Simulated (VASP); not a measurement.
Runs of VASP 6.6.1 on AlNi. The structure is that of space group Pm-3m (No. 221), or close to it. The cells are those of the table. 

| cell | gap on the mesh (eV) | pressure (GPa) |
| --- | --- | --- |
| a = 2.849, b = 2.849, c = 2.899 Å, 2 atoms | none | -0.6 |
| a = 2.860, b = 2.860, c = 2.870 Å, 2 atoms | none | -0.3 |
| a = 2.881, b = 2.881, c = 2.784 Å, 2 atoms | none | 2.7 |
| a = 2.883, b = 2.883, c = 2.813 Å, 2 atoms | none | (b) |
| a = 2.867, b = 2.867, c = 2.841 Å, 2 atoms | none | (a) |

Alike in all rows: task single point; level r2SCAN; potentials or basis VASP PAW PBE potentials, release 64 (Al, Ni); no spin polarisation; k mesh 18 × 18 × 18; cutoff (eV) 520; smearing gaussian 0.1 eV.

**Question.** Estimate the missing entries.

**Answer.** (a) 0.7; (b) 0.6.

Caveats: the PAW data sets were made with another functional, which shifts forces and pressure a little.

A gap of «none» marks levels without a gap at the run's occupations.

Timing: 5 timed runs behind this (r2SCAN single point; inputs of 2 atoms) took 10 to 17 min of wall time each (median 12 min), on one MPI rank of virtual AMD Turin. Launch command: `mpirun -np 1 vasp_std > vasp.out`. The hosts were shared, so the times are rough.
